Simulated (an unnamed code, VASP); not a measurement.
# One calculation of HfWS4, two programs

INCAR

```
PREC = Accurate ; ENCUT = 600
EDIFF = 1E-7 ; ISMEAR = 0
SIGMA = 0.1 ; LREAL = False
LASPH = True ; NELM = 80
ALGO = Normal ; ISIF = 3
LWAVE = False ; LCHARG = False
GGA = PE ; IBRION = 2
NSW = 100 ; EDIFFG = -0.01
```

Contents of KPOINTS:

```
Automatic mesh
0
Gamma
  12 12 4
```

Contents of POSCAR:

```
HfWS4
1.0
    3.4588579672      0.0000000000      0.0000000000
   -1.7294289836      2.9954588676      0.0000000000
    0.0000000000      0.0000000000     12.9041834962
Hf W S
1 1 4
Direct
    0.0000000000      0.0000000000      0.5000000000
    0.0000000000      0.0000000000      0.0000000000
    0.3333333333      0.6666666667      0.8879513431
    0.3333333333      0.6666666667      0.3811657072
    0.6666666667      0.3333333333      0.6188342928
    0.6666666667      0.3333333333      0.1120486569
```

Input for the unnamed code:

```yaml
crystal:
  lattice:
    - [3.4588579672, 0.0, 0.0]
    - [-1.7294289836, 2.9954588676, 0.0]
    - [0.0, 0.0, 12.9041834962]
  atoms:
    - { symbol: Hf, position: [0.0, 0.0, 0.5] }
    - { symbol: W, position: [0.0, 0.0, 0.0] }
    - { symbol: S, position: [0.3333333333, 0.6666666667, 0.8879513431] }
    - { symbol: S, position: [0.3333333333, 0.6666666667, 0.3811657072] }
    - { symbol: S, position: [0.6666666667, 0.3333333333, 0.6188342928] }
    - { symbol: S, position: [0.6666666667, 0.3333333333, 0.1120486569] }
basis:
  ecutwfc: 420
kpoints:
  mp_grid: { grid: [12, 12, 4] }
hamiltonian:
  xc: pbe
scf:
  occupations: { method: gaussian, width: 0.1 }
output:
  forces: true
  stress: true
  eigenvalues: true
  write_density: true
  write_potential: true
  elf: true
  volumetric_format: npy
relax:
  adjacent_minimum: "off"
  f_tol: 0.01
  max_steps: 80
  cell: { stress_tol: 0.05 }
```

Change from the starting cell: species swapped into the ZrTaTe4 type (P-3m1, No. 164).

Alike in both runs: task relaxation of cell and atoms; functional PBE; k mesh 12 × 12 × 4; occupations gaussian, width 0.1 eV; no spin polarisation.

|  | VASP | unnamed code |
| --- | --- | --- |
| version | VASP 6.6.1 | unnamed code |
| potentials or method | VASP PAW PBE potentials, release 64 (Hf_pv, W_sv, S) | scalar-relativistic, plane waves, PAW |
| plane-wave cutoff (eV) | 600 | 420 |
| valence electrons in the cell | 48 | 64 |

|  | VASP | unnamed code | unnamed code less VASP |
| --- | --- | --- | --- |
| gap on the k mesh at the Fermi level, each at its own relaxed structure (eV) | none | none | - |
| relaxed volume (Å³/atom) | 23.16 | 23.22 | +0.055 |
| relaxed length of the cell vector where the two differ most in proportion (Å) | 3.461 | 3.465 | +0.0033 |

A gap of «none» marks a metal or a gap that the smearing closes. VASP's potentials hold 48 valence electrons a cell and the unnamed code's 64, so a difference there can come from the potentials and not from the codes.

Spin-orbit coupling is off throughout.

Cost of the runs:

- unnamed code: 9.1 min of wall time on 1 thread of an Intel Xeon at 2.5 GHz (Skylake/Cascade Lake), started by `dft run input.yaml --threads 1 --pin off --max-ram 2560MiB --backend cpu --events-out ev --progress --plain --runs-dir out`.

Each time is that of a single run on a host shared with other jobs, which can slow it. The unnamed code's time covers its whole relaxation, of 8 steps. The unnamed code was a development build. These times show the scale of the cost.
